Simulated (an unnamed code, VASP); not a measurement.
Two plane-wave programs on Zn

```
Zn
1.0
     2.61436    0.00000    0.00000
    -1.30718    2.26410    0.00000
     0.00000    0.00000    4.87316
Zn
2
Direct
  0.33333 0.66667 0.25000
  0.66667 0.33333 0.75000
```

Alike in both runs: task relaxation of cell and atoms; functional PBE; k mesh 18 × 18 × 10; occupations gaussian, width 0.1 eV; no spin polarisation.

|  | VASP | unnamed code |
| --- | --- | --- |
| version | VASP 6.6.1 | unnamed code |
| potentials or method | VASP PAW PBE potentials, release 64 (Zn) | scalar-relativistic, plane waves, PAW |
| plane-wave cutoff (eV) | 500 | 420 |
| valence electrons in the cell | 24 | 24 |

```csv
,VASP,unnamed code,unnamed code less VASP
"gap on the k mesh at the Fermi level, each at its own relaxed structure (eV)",none,none,-
relaxed volume (Å³/atom),15.36,15.32,-0.039
relaxed length of the cell vector where the two differ most in proportion (Å),2.639,2.635,-0.0044
```

A gap of «none» marks a metal or a gap that the smearing closes.

Run times:

|  | VASP | unnamed code |
| --- | --- | --- |
| wall time | not given | 15 s |
| run on | 1 core | 4 threads |
| processor | Intel Xeon 6975P-C (Granite Rapids) | Intel Xeon Platinum 8259CL (Skylake/Cascade Lake) |
| launch command | `mpirun -np 1 vasp_std > vasp.out` | `dft run input.yaml --threads 4 --pin off --max-ram 10240MiB --backend cpu --events-out ev --progress --plain --runs-dir out` |

Each time is that of a single run on a shared host, so it is rough. The unnamed code's time covers its whole relaxation, of 8 steps. The unnamed code was a development build. These times show the scale of the cost.
